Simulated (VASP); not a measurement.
## NbAl2B3: single point with PBE

Crystal: NbAl2B3.

```
Al Nb B
1.0
     4.61324    0.00000    0.00000
    -2.30662    3.99518    0.00000
     0.00000    0.00000    3.52927
Al Nb B
2 1 3
Direct
  0.33333 0.66667 0.00000
  0.66667 0.33333 0.00000
  0.00000 0.00000 0.00000
  0.50000 0.00000 0.50000
  0.50000 0.50000 0.50000
  0.00000 0.50000 0.50000
```

The cell was generated, and may not be a known phase.

```
Program             : VASP 6.6.1
Task                : single point
Functional          : PBE
Potentials or basis : VASP PAW PBE potentials, release 64 (Al, Nb_sv, B)
Cutoff              : 500 eV
k mesh              : 6 × 6 × 6
Occupations         : gaussian, width 0.1 eV
Spin                : collinear spin
Starting moments    : [0.0, 0.0, 1.0, 0.0, 0.0, 0.0] μB
```

```json
{"Pressure": "-0.1 GPa", "Band gap on the k mesh": "zero (filled and empty bands overlap)", "Net moment": "0.00 μB per cell", "Valence electrons inside the program's atomic spheres": "Al 0.85; Nb 10.71; B 1.69"}
```

Stress tensor (GPa, compression positive):
```
-0.12  0.00  0.00
 0.00 -0.12  0.00
 0.00  0.00  0.01
```

Levels at points of the mesh, in eV from the Fermi level:
Spin up:
| k point | band 10 | band 11 | band 12 | band 13 | band 14 | band 15 | band 16 | band 17 | band 18 | band 19 |
| --- | --- | --- | --- | --- | --- | --- | --- | --- | --- | --- |
| (0.00, 0.00, 0.00) | -3.76 | -3.76 | -3.18 | 0.28 | 0.28 | 0.54 | 0.56 | 0.56 | 1.68 | 1.68 |
| (0.50, 0.00, 0.00) | -2.43 | -2.37 | -2.01 | -1.22 | -0.75 | -0.39 | 1.04 | 2.16 | 2.62 | 2.86 |
| (0.00, 0.00, 0.50) | -4.42 | -4.42 | -3.81 | -3.81 | 0.42 | 1.70 | 2.16 | 2.16 | 3.03 | 3.03 |
| (0.50, 0.00, 0.50) | -4.30 | -4.16 | -2.01 | -1.13 | 0.12 | 0.90 | 1.20 | 2.14 | 2.92 | 2.94 |
Spin down:
| k point | band 12 | band 13 | band 14 | band 15 | band 16 | band 17 |
| --- | --- | --- | --- | --- | --- | --- |
| (0.00, 0.00, 0.00) | -3.18 | 0.28 | 0.28 | 0.54 | 0.56 | 0.56 |
| (0.50, 0.00, 0.00) | -2.01 | -1.22 | -0.75 | -0.39 | 1.04 | 2.16 |
| (0.00, 0.00, 0.50) | -3.81 | -3.81 | 0.42 | 1.70 | 2.16 | 2.16 |
| (0.50, 0.00, 0.50) | -2.01 | -1.13 | 0.12 | 0.90 | 1.20 | 2.14 |

It took 100 s on 1 thread of Intel(R) Xeon(R) Processor (Emerald Rapids), on a shared host, peak memory 0.25 GiB.
